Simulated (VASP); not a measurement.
# Al2Cl (Fm-3m) in VASP: a series of runs

Runs on Al2Cl. Level: PBE. Tasks: single point, relaxation of cell and atoms.

Everything below comes from runs of VASP 6.6.1. Logs are shortened: lines on timing, memory, paths and dates and some standing lists are left out, and cuts for length are marked.

### 1 The cell of the first run

It takes space group Fm-3m (No. 225, cubic). The conventional cell has a = 6.919 Å, b = 6.919 Å, c = 6.919 Å, α = 90.00°, β = 90.00°, γ = 90.00°. Al (site symmetry -43m) has 4 Cl at 3.00 Å and 6 Al at 3.46 Å within 3.9 Å. Cl (site symmetry m-3m) has 8 Al at 3.00 Å within 3.9 Å.

The cell was generated, and may not be a known phase.

### 2 Single point, PBE

Contents of INCAR:

```
SYSTEM = Al2Cl
  ALGO = Normal
  EDIFF = 1E-6
  ENCUT = 500
  GGA = PE
  GGA_COMPAT = .False.
  ISIF = 2
  ISMEAR = 0
  LASPH = .True.
  LCHARG = .True.
  LELF = .True.
  LREAL = .False.
  LVHAR = .True.
  LWAVE = .False.
  NBANDS = 14
  NELM = 120
  PREC = Accurate
  SIGMA = 0.1
```

Contents of KPOINTS:

```
k-points
0
Gamma
  6 6 6
  0 0 0
```

Contents of POSCAR:

```
Al2Cl
1.0
    0.0000000000      3.4594934088      3.4594934088
    3.4594934088      0.0000000000      3.4594934088
    3.4594934088      3.4594934088      0.0000000000
Al Cl
2 1
Direct
    0.2500000000      0.2500000000      0.2500000000
    0.7500000000      0.7500000000      0.7500000000
    0.0000000000      0.0000000000      0.0000000000
```

Potentials or basis: VASP PAW PBE potentials, release 64 (Al, Cl).

The run is started by

```
> cat potpaw_PBE.64/Al/POTCAR potpaw_PBE.64/Cl/POTCAR > POTCAR
> mpirun -np 1 vasp_std > vasp.out
```

OUTCAR:

```text
SYSTEM = Al2Cl
   EDIFF = 1E-6
   ENCUT = 500
   GGA = PE
   ISIF = 2
   ISMEAR = 0
   LASPH = .True.
   LREAL = .False.
   NELM = 120
   PREC = Accurate

 ion  position               nearest neighbor table
   1  0.250  0.250  0.250-   3 3.00   3 3.00   3 3.00   3 3.00
   2  0.750  0.750  0.750-   3 3.00   3 3.00   3 3.00   3 3.00
   3  0.000  0.000  0.000-   2 3.00   2 3.00   2 3.00   1 3.00   1 3.00   1 3.00   2 3.00   1 3.00

  LATTYP: Found a face centered cubic cell.
 ALAT       =     6.9189868176

  Lattice vectors:

 A1 = (   0.0000000000,   3.4594934088,   3.4594934088)
 A2 = (   3.4594934088,   0.0000000000,   3.4594934088)
 A3 = (   3.4594934088,   3.4594934088,   0.0000000000)

Analysis of symmetry for initial positions (statically):
=====================================================================
 Subroutine PRICEL returns:
 Original cell was already a primitive cell.

 Routine SETGRP: Setting up the symmetry group for a
 face centered cubic supercell.

 Subroutine GETGRP returns: Found 48 space group operations
 (whereof 48 operations were pure point group operations)
 out of a pool of 48 trial point group operations.

The static configuration has the point symmetry O_h .

Analysis of symmetry for dynamics (positions and initial velocities):
=====================================================================
 Subroutine PRICEL returns:
 Original cell was already a primitive cell.

 Routine SETGRP: Setting up the symmetry group for a
 face centered cubic supercell.

 Subroutine GETGRP returns: Found 48 space group operations
 (whereof 48 operations were pure point group operations)
 out of a pool of 48 trial point group operations.

The dynamic configuration has the point symmetry O_h .

 Subroutine INISYM returns: Found 48 space group operations
 (whereof 48 operations are pure point group operations),
 and found     1 'primitive' translations

----------------------------------------------------------------------------------------

                                     Primitive cell

  volume of cell :      82.8071

  direct lattice vectors                    reciprocal lattice vectors
     0.000000000  3.459493409  3.459493409    -0.144529832  0.144529832  0.144529832
     3.459493409  0.000000000  3.459493409     0.144529832 -0.144529832  0.144529832
     3.459493409  3.459493409  0.000000000     0.144529832  0.144529832 -0.144529832

  length of vectors
[... 86 lines left out ...]
   NELECT =      13.0000    total number of electrons
   NUPDOWN=      -1.0000    fix difference up-down
   EMIN   =  10.00;   EMAX   =-10.00  energy-range for DOS
   EFERMI =   0.00;   METHOD = LEGACY
   ISMEAR =     0;   SIGMA  =   0.10  broadening in eV -4-tet -1-fermi 0-gaus
   EFERMI_NEDOS =   21; number of points for ismear=-14 and -15
   IALGO  =     38    algorithm
   IMIX   =      4    mixing-type and parameters
     AMIX     =   0.40;   BMIX     =  1.00
     AMIX_MAG =   1.60;   BMIX_MAG =  1.00
  volume/ion in A,a.u.               =      27.60       186.27
  Fermi-wavevector in a.u.,A,eV,Ry     =   0.883148  1.668908 10.611867  0.779950
  Thomas-Fermi vector in A             =   2.003875
   LORBIT       =      0    0 simple, 1 ext, 2 COOP (PROOUT), +10 PAW based schemes
   GGA     = PE    functional components
   LHFCALC =     F    Hartree Fock is set to
   AEXX    =    0.0000 exact exchange contribution
   IVDW    =     0    specifies the selected vdW correction
   LEPSILON=     F    determine dielectric tensor
   LRPA    =     F    only Hartree local field effects (RPA)
 non-spin polarized calculation
 Gauss-broadening in eV      SIGMA  =   0.10
  energy-cutoff  :      500.00
  volume of cell :       82.81
 maximum number of plane-waves:      2126
   NGX = 17   NGY = 17   NGZ = 17

 number of electron      13.0000002 magnetization

 Free energy of the ion-electron system (eV)
  ---------------------------------------------------
  ext. energy  EPLUGINS =         0.00000000
  ---------------------------------------------------
  free energy    TOTEN  =        -7.84132307 eV

  energy without entropy =       -7.83515039  energy(sigma->0) =       -7.83823673

 E-fermi :   3.7237     XC(G=0):  -8.2941

 val. band max:        3.5982372642   @ k =   0.3333   0.3333   0.0000
 cond. band min:       3.8007400565   @ k =   0.5000   0.1667   0.0000
 fundamental gap:      0.2025027923
 Fermi energy:         3.7237317791

 k-point     1 :       0.0000    0.0000    0.0000
  band No.  band energies     occupation
      1     -12.8356      2.00000
      2      -2.0912      2.00000
      3      -1.1865      2.00000
      4      -1.1865      2.00000
      5      -1.1865      2.00000
      6       2.9652      2.00000
      7       3.9315      0.00331
      8       3.9315      0.00331
      9       3.9315      0.00331
     10       7.9745      0.00000
     11       7.9745      0.00000
     12       7.9745      0.00000
     13       8.4556      0.00000
     14       8.4556      0.00000
[... 241 lines left out ...]
      1     -12.7047      2.00000
      2      -3.0544      2.00000
      3      -2.3443      2.00000
      4      -1.8185      2.00000
      5       1.2237      2.00000
      6       2.2105      2.00000
      7       2.6766      2.00000
      8       4.1824      0.00000
      9       5.7348      0.00000
     10       7.0736      0.00000
     11       8.7749      0.00000
     12       9.4532      0.00000
     13       9.9701      0.00000
     14      11.2936      0.00000

------------------------ aborting loop because EDIFF is reached ----------------------------------------

  FORCE on cell =-STRESS in cart. coord.  units (eV):
  Direction    XX          YY          ZZ          XY          YZ          ZX
  --------------------------------------------------------------------------------------
  -------------------------------------------------------------------------------------
  Total        0.1181357      0.1181357      0.1181357      0.0000000      0.0000000      0.0000000
  in kB        2.2857254      2.2857254      2.2857254      0.0000000      0.0000000      0.0000000
  external PRESSURE =       2.2857254 kB  Pullay stress =       0.0000000 kB

 VOLUME and BASIS-vectors are now :
 -----------------------------------------------------------------------------
  energy-cutoff  :      500.00
  volume of cell :       82.81
      direct lattice vectors                 reciprocal lattice vectors
     0.000000000  3.459493409  3.459493409    -0.144529832  0.144529832  0.144529832
     3.459493409  0.000000000  3.459493409     0.144529832 -0.144529832  0.144529832
     3.459493409  3.459493409  0.000000000     0.144529832  0.144529832 -0.144529832

 POSITION                                       TOTAL-FORCE (eV/Angst)
 -----------------------------------------------------------------------------------
      1.72975      1.72975      1.72975         0.000000      0.000000      0.000000
      5.18924      5.18924      5.18924        -0.000000     -0.000000     -0.000000
      0.00000      0.00000      0.00000         0.000000      0.000000      0.000000
 -----------------------------------------------------------------------------------
    total drift:                               -0.000000      0.000000      0.000000

  FREE ENERGIE OF THE ION-ELECTRON SYSTEM (eV)
  ---------------------------------------------------
  free  energy   TOTEN  =        -7.8413230674 eV

  energy  without entropy=       -7.8351503911  energy(sigma->0) =       -7.83823673
```

Run time: 33 s. Hardware: 1 thread of AMD EPYC 7R43 (Zen 3), shared host; peak memory 0.16 GiB.

What came out:

- Free energy: -7.8413 eV
- Pressure: 0.2 GPa
- Band gap on the k mesh: zero (an odd number of electrons rules out a gap without spin polarisation)

Levels at points of the mesh, in eV from the Fermi level:
| k point | band 2 | band 3 | band 4 | band 5 | band 6 | band 7 | band 8 | band 9 | band 10 | band 11 |
| --- | --- | --- | --- | --- | --- | --- | --- | --- | --- | --- |
| (0.00, 0.00, 0.00) | -5.81 | -4.91 | -4.91 | -4.91 | -0.76 | 0.21 | 0.21 | 0.21 | 4.25 | 4.25 |
| (0.50, 0.00, 0.00) | -7.00 | -5.12 | -5.12 | -4.29 | -1.18 | 0.72 | 0.72 | 2.01 | 3.08 | 3.08 |
| (0.50, 0.50, 0.00) | -7.04 | -5.48 | -5.48 | -3.28 | -1.69 | -1.17 | 1.61 | 1.61 | 4.53 | 4.88 |

Caveat: an odd number of electrons without spin polarisation forces a metal; a magnetic or distorted state may lie lower.

(Part 1 of 2 ends here.)

The gap in the log of VASP goes by the Fermi energy; the results here count the filled bands.